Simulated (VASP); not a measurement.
# Bi (R-3m) in VASP: further runs

The runs below take Bi through single point, with PBE+D3(BJ).

Program: VASP 6.6.1. These are calculated values, not measurements. Logs are shortened: lines on timing, memory, paths and dates and some standing lists are left out, and cuts for length are marked.

## Step 1: The cell of the first run

The structure is trigonal, space group R-3m (No. 166). Conventional cell: a = 4.535 Å, b = 4.535 Å, c = 11.814 Å, α = 90.00°, β = 90.00°, γ = 120.00°. Bi (site symmetry 3m) has 6 Bi at 3.09 to 3.48 Å within 4.1 Å.

## Step 2: Single point, PBE+D3(BJ)

INCAR

```
SYSTEM = Bi
PREC = Accurate ; ENCUT = 520
EDIFF = 1E-6 ; ISMEAR = 0
SIGMA = 0.1 ; LREAL = .False.
LASPH = .True. ; NELM = 100
ALGO = Fast ; ISIF = 2
LWAVE = .False. ; LCHARG = .False.
GGA = PE ; IVDW = 12
NBANDS = 22
```

KPOINTS

```
regular mesh
0
Gamma
  12 12 12
  0 0 0
```

POSCAR

```
Bi
1.0
    2.2675000000      1.3091417354      3.9380000000
   -2.2675000000      1.3091417354      3.9380000000
    0.0000000000     -2.6182834708      3.9380000000
Bi
2
Direct
    0.2363356414      0.2363356414      0.2363356414
    0.7636643586      0.7636643586      0.7636643586
```

Potentials or basis: VASP PAW PBE potentials, release 64 (Bi_d).

Command:

```sh
cat potpaw_PBE.64/Bi_d/POTCAR > POTCAR
mpirun -np 1 vasp_std > vasp.out
```

OUTCAR:

```text
SYSTEM = Bi
   PREC = Accurate
   ENCUT = 520
   EDIFF = 1E-6
   ISMEAR = 0
   LREAL = .False.
   LASPH = .True.
   NELM = 100
   ISIF = 2
   GGA = PE
   IVDW = 12
 IVDW          = 12

 ion  position               nearest neighbor table
   1  0.236  0.236  0.236-   2 3.09   2 3.09   2 3.09   2 3.48   2 3.48   2 3.48
   2  0.764  0.764  0.764-   1 3.09   1 3.09   1 3.09   1 3.48   1 3.48   1 3.48

  LATTYP: Found a trigonal (rhomboedric) cell.
 ALAT       =     4.7289800521
 COS(alpha) =     0.5401781303

  Lattice vectors:

 A1 = (   2.2675000000,   1.3091417354,   3.9380000000)
 A2 = (  -2.2675000000,   1.3091417354,   3.9380000000)
 A3 = (   0.0000000000,  -2.6182834708,   3.9380000000)

Analysis of symmetry for initial positions (statically):
=====================================================================
 Subroutine PRICEL returns:
 Original cell was already a primitive cell.

 Routine SETGRP: Setting up the symmetry group for a
 trigonal (rhombohedral) supercell.

 Subroutine GETGRP returns: Found 12 space group operations
 (whereof 12 operations were pure point group operations)
 out of a pool of 12 trial point group operations.

The static configuration has the point symmetry D_3d.

Analysis of symmetry for dynamics (positions and initial velocities):
=====================================================================
 Subroutine PRICEL returns:
 Original cell was already a primitive cell.

 Routine SETGRP: Setting up the symmetry group for a
 trigonal (rhombohedral) supercell.

 Subroutine GETGRP returns: Found 12 space group operations
 (whereof 12 operations were pure point group operations)
 out of a pool of 12 trial point group operations.

The dynamic configuration has the point symmetry D_3d.

 Subroutine INISYM returns: Found 12 space group operations
 (whereof 12 operations are pure point group operations),
 and found     1 'primitive' translations

----------------------------------------------------------------------------------------

                                     Primitive cell

  volume of cell :      70.1392

  direct lattice vectors                    reciprocal lattice vectors
     2.267500000  1.309141735  3.938000000     0.220507166  0.127309872  0.084645336
    -2.267500000  1.309141735  3.938000000    -0.220507166  0.127309872  0.084645336
     0.000000000 -2.618283471  3.938000000     0.000000000 -0.254619744  0.084645336

[... 79 lines left out ...]
   LSORBIT =      F    spin-orbit coupling
   LASPH  =      T    aspherical Exc in radial PAW
   ENCUT  =  520.0 eV  38.22 Ry    6.18 a.u.   8.79  8.79  8.79*2*pi/ulx,y,z
   NELM   =    100;   NELMIN=  2; NELMDL= -5     # of ELM steps
   EDIFF  = 0.1E-05   stopping-criterion for ELM
   LREAL  =      F    real-space projection
   EDIFFG = 0.1E-04   stopping-criterion for IOM
   NSW    =      0    number of steps for IOM
   IBRION =     -1    ionic relax: 0-MD 1-quasi-New 2-CG
   NFREE  =      0    steps in history (QN), initial steepest desc. (CG)
   ISIF   =      2    stress and relaxation
   ISYM   =      2    0-nonsym 1-usesym 2-fastsym
   POTIM  = 0.5000    time-step for ionic-motion
   TEBEG  =    0.0;   TEEND  =   0.0 temperature during run
   PSTRESS=    0.0 pullay stress
   NELECT =      30.0000    total number of electrons
   NUPDOWN=      -1.0000    fix difference up-down
   EMIN   =  10.00;   EMAX   =-10.00  energy-range for DOS
   EFERMI =   0.00;   METHOD = LEGACY
   ISMEAR =     0;   SIGMA  =   0.10  broadening in eV -4-tet -1-fermi 0-gaus
   EFERMI_NEDOS =   21; number of points for ismear=-14 and -15
   IALGO  =     68    algorithm
   IMIX   =      4    mixing-type and parameters
     AMIX     =   0.40;   BMIX     =  1.00
     AMIX_MAG =   1.60;   BMIX_MAG =  1.00
  volume/ion in A,a.u.               =      35.07       236.66
  Fermi-wavevector in a.u.,A,eV,Ry     =   1.233469  2.330919 20.700530  1.521446
  Thomas-Fermi vector in A             =   2.368198
   LORBIT       =      0    0 simple, 1 ext, 2 COOP (PROOUT), +10 PAW based schemes
   GGA     = PE    functional components
   LHFCALC =     F    Hartree Fock is set to
   AEXX    =    0.0000 exact exchange contribution
   IVDW    =    12    specifies the selected vdW correction
   LEPSILON=     F    determine dielectric tensor
   LRPA    =     F    only Hartree local field effects (RPA)
 non-spin polarized calculation
 RMM-DIIS sequential band-by-band and
 Gauss-broadening in eV      SIGMA  =   0.10
  energy-cutoff  :      520.00
  volume of cell :       70.14
 maximum number of plane-waves:      1934
   NGX = 17   NGY = 17   NGZ = 17

 number of electron      29.9999995 magnetization

 Free energy of the ion-electron system (eV)
  ---------------------------------------------------
  ext. energy  EPLUGINS =         0.00000000
  ---------------------------------------------------
  free energy    TOTEN  =        -7.75753300 eV

  energy without entropy =       -7.75628950  energy(sigma->0) =       -7.75691125

 E-fermi :   6.3624     XC(G=0):  -9.5545

 val. band max:        6.3429281405   @ k =   0.4167   0.0833   0.0833
 cond. band min:       6.4364387948   @ k =   0.4167   0.0000  -0.0000
 fundamental gap:      0.0935106542
 Fermi energy:         6.3624438019

 k-point     1 :       0.0000    0.0000    0.0000
  band No.  band energies     occupation
      1     -16.5558      2.00000
      2     -16.5558      2.00000
      3     -16.4071      2.00000
      4     -16.4071      2.00000
      5     -16.3977      2.00000
      6     -16.2267      2.00000
[... 589 lines left out ...]
     21      14.3935      0.00000
     22      16.3977      0.00000

 [... further k-points ...]

------------------------ aborting loop because EDIFF is reached ----------------------------------------

 Edisp (eV)   -0.91024

 E8    (eV) :    -0.4523

  FORCE on cell =-STRESS in cart. coord.  units (eV):
  Direction    XX          YY          ZZ          XY          YZ          ZX
  --------------------------------------------------------------------------------------
  -------------------------------------------------------------------------------------
  Total      -0.18933    -0.18933    -0.28136     0.00000    -0.00000     0.00000
  in kB      -4.32494    -4.32494    -6.42710     0.00000    -0.00000     0.00000
  external pressure =       -5.03 kB  Pullay stress =        0.00 kB

 VOLUME and BASIS-vectors are now :
 -----------------------------------------------------------------------------
  energy-cutoff  :      520.00
  volume of cell :       70.14
      direct lattice vectors                 reciprocal lattice vectors
     2.267500000  1.309141735  3.938000000     0.220507166  0.127309872  0.084645336
    -2.267500000  1.309141735  3.938000000    -0.220507166  0.127309872  0.084645336
     0.000000000 -2.618283471  3.938000000     0.000000000 -0.254619744  0.084645336

 POSITION                                       TOTAL-FORCE (eV/Angst)
 -----------------------------------------------------------------------------------
      0.00000      0.00000      2.79207         0.000000      0.000000     -0.002522
      0.00000      0.00000      9.02193         0.000000      0.000000      0.002522
 -----------------------------------------------------------------------------------
    total drift:                               -0.000000     -0.000000      0.000000

  FREE ENERGIE OF THE ION-ELECTRON SYSTEM (eV)
  ---------------------------------------------------
  free  energy   TOTEN  =        -8.6677736335 eV

  energy  without entropy=       -8.6665301360  energy(sigma->0) =       -8.66715188
```

It took 9.9 min on 1 thread of Oxide Virtual Turin-like, shared host; peak memory 0.34 GiB.

Results:

- Free energy: -8.6678 eV
- Pressure: -0.5 GPa
- Band gap on the k mesh: zero (bands 15 and 16 overlap by 0.20 eV)
- Dispersion energy per atom: -0.455 eV

Forces on the atoms (eV/Å):
```
Bi   0.000  0.000 -0.003
Bi   0.000  0.000  0.003
```

Caveat: spin-orbit coupling is left out, which moves the levels of the heavy elements.

## Step 3: Single point, PBE+D3(BJ) (38.02 Å³/atom)

This run uses another cell than the first one, of 38.02 Å³/atom.

INCAR

```
PREC = Accurate
ENCUT = 520
EDIFF = 1E-7
ISMEAR = 0
SIGMA = 0.1
LREAL = F
LASPH = T
NELM = 60
ALGO = Fast
ISIF = 2
LWAVE = F
LCHARG = F
GGA = PE
IVDW = 12
NBANDS = 22
```

KPOINTS

```
Automatic mesh
0
Gamma
  12 12 12
```

POSCAR

```
Bi
1.0
    2.2982255525      1.3268811414      4.1559213740
   -2.2982255525      1.3268811414      4.1559213740
    0.0000000000     -2.6537622828      4.1559213740
Bi
2
Direct
    0.2319209910      0.2319209910      0.2319209910
    0.7680790090      0.7680790090      0.7680790090
```

Potentials or basis: VASP PAW PBE potentials, release 64 (Bi_d).

Command:

```sh
cat potpaw_PBE.64/Bi_d/POTCAR > POTCAR
mpirun -np 1 vasp_std > vasp.out
```

OUTCAR:

```text
PREC = Accurate
   ENCUT = 520
   EDIFF = 1E-7
   ISMEAR = 0
   LREAL = F
   LASPH = T
   NELM = 60
   ISIF = 2
   GGA = PE
   IVDW = 12
 IVDW          = 12

 ion  position               nearest neighbor table
   1  0.232  0.232  0.232-   2 3.11   2 3.11   2 3.11   2 3.67   2 3.67   2 3.67
   2  0.768  0.768  0.768-   1 3.11   1 3.11   1 3.11   1 3.67   1 3.67   1 3.67

  LATTYP: Found a trigonal (rhomboedric) cell.
 ALAT       =     4.9309366981
 COS(alpha) =     0.5655333561

  Lattice vectors:

 A1 = (   2.2982255525,   1.3268811414,   4.1559213740)
 A2 = (  -2.2982255525,   1.3268811414,   4.1559213740)
 A3 = (   0.0000000000,  -2.6537622828,   4.1559213740)

Analysis of symmetry for initial positions (statically):
=====================================================================
 Subroutine PRICEL returns:
 Original cell was already a primitive cell.

 Routine SETGRP: Setting up the symmetry group for a
 trigonal (rhombohedral) supercell.

 Subroutine GETGRP returns: Found 12 space group operations
[... 162 lines left out ...]
  ---------------------------------------------------
  free energy    TOTEN  =        -7.76960066 eV

  energy without entropy =       -7.76833154  energy(sigma->0) =       -7.76896610

 E-fermi :   5.4911     XC(G=0):  -9.1624

 val. band max:        5.4290726304   @ k =   0.3333   0.3333   0.2500
 cond. band min:       5.5195163751   @ k =   0.4167  -0.0000   0.0000
 fundamental gap:      0.0904437447
 Fermi energy:         5.4911131075

 k-point     1 :       0.0000    0.0000    0.0000
  band No.  band energies     occupation
      1     -17.3244      2.00000
      2     -17.3244      2.00000
      3     -17.1993      2.00000
      4     -17.1993      2.00000
      5     -17.1850      2.00000
      6     -17.0487      2.00000
[... 589 lines left out ...]
     21      13.4697      0.00000
     22      14.9500      0.00000

 [... further k-points ...]

------------------------ aborting loop because EDIFF is reached ----------------------------------------

 Edisp (eV)   -0.83679

 E8    (eV) :    -0.4158

  FORCE on cell =-STRESS in cart. coord.  units (eV):
  Direction    XX          YY          ZZ          XY          YZ          ZX
  --------------------------------------------------------------------------------------
  -------------------------------------------------------------------------------------
  Total      -1.22499    -1.22499    -1.25126     0.00000    -0.00000     0.00000
  in kB     -25.81062   -25.81062   -26.36422     0.00000    -0.00000     0.00000
  external pressure =      -26.00 kB  Pullay stress =        0.00 kB

 VOLUME and BASIS-vectors are now :
 -----------------------------------------------------------------------------
  energy-cutoff  :      520.00
  volume of cell :       76.04
      direct lattice vectors                 reciprocal lattice vectors
     2.298225552  1.326881141  4.155921374     0.217559151  0.125607834  0.080206843
    -2.298225552  1.326881141  4.155921374    -0.217559151  0.125607834  0.080206843
     0.000000000 -2.653762283  4.155921374     0.000000000 -0.251215669  0.080206843

 POSITION                                       TOTAL-FORCE (eV/Angst)
 -----------------------------------------------------------------------------------
      0.00000      0.00000      2.89154         0.000000      0.000000      0.000218
      0.00000      0.00000      9.57623         0.000000     -0.000000     -0.000218
 -----------------------------------------------------------------------------------
    total drift:                               -0.000000     -0.000000      0.000000

  FREE ENERGIE OF THE ION-ELECTRON SYSTEM (eV)
  ---------------------------------------------------
  free  energy   TOTEN  =        -8.6063922230 eV

  energy  without entropy=       -8.6051231000  energy(sigma->0) =       -8.60575766
```

Run time: 15 min. Hardware: 1 thread of Oxide Virtual Turin-like, shared host; peak memory 0.38 GiB.

What came out:

```
Free energy                : -8.6064 eV
Pressure                   : -2.6 GPa
Band gap on the k mesh     : zero (bands 15 and 16 overlap by 0.21 eV)
Dispersion energy per atom : -0.418 eV
```

Caveat: spin-orbit coupling is left out, which moves the levels of the heavy elements.

The gap in the log of VASP goes by the Fermi energy; the results here count the filled bands.